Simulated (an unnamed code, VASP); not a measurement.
## GeSe: VASP beside the unnamed code

```
CELL_PARAMETERS angstrom
4.67973 0.00000 0.00000
0.00000 3.76668 0.00000
0.00000 0.00000 28.58980
ATOMIC_POSITIONS crystal
Ge 0.11542 0.00000 0.37774
Ge 0.61542 0.50000 0.28684
Se 0.48458 0.50000 0.37273
Se 0.98458 0.00000 0.29185
```

Change from the starting cell: uniaxial_x strain -1.0%.

Alike in both runs: task single point; functional PBE; k mesh 6 × 8 × 1; occupations fermi-dirac, width 0.02 eV; no spin polarisation.

```csv
,VASP,unnamed code
version,VASP 6.6.1,unnamed code
potentials or method,"VASP PAW PBE potentials, release 64 (Ge_d, Se)","plane waves, PAW"
plane-wave cutoff (eV),410,420
valence electrons in the cell,40,60
```

```csv
,VASP,unnamed code,unnamed code less VASP
gap on the k mesh at the Fermi level (eV),1.52,1.53,+0.005
rms of the force components (eV/Å),0.169,0.157,-0.0118
```

VASP's potentials hold 40 valence electrons a cell and the unnamed code's 60, so a difference there can come from the potentials and not from the codes.

Cost of the runs:

|  | VASP | unnamed code |
| --- | --- | --- |
| wall time | not given | 13 s |
| run on | 1 core | 2 threads |
| processor | Intel Xeon Platinum 8488C (Sapphire Rapids) | AMD EPYC 7R13 (Zen 3) |
| launch command | `mpirun -np 1 vasp_std > vasp.out` | `dft run input.yaml --threads 2 --pin off --max-ram 20275MiB --backend cpu --events-out ev --progress --plain --runs-dir out` |

Each time is that of a single run on a host shared with other jobs, which can slow it. A run may also have computed things that aren't shown. The unnamed code was a development build. These times show the scale of the cost.
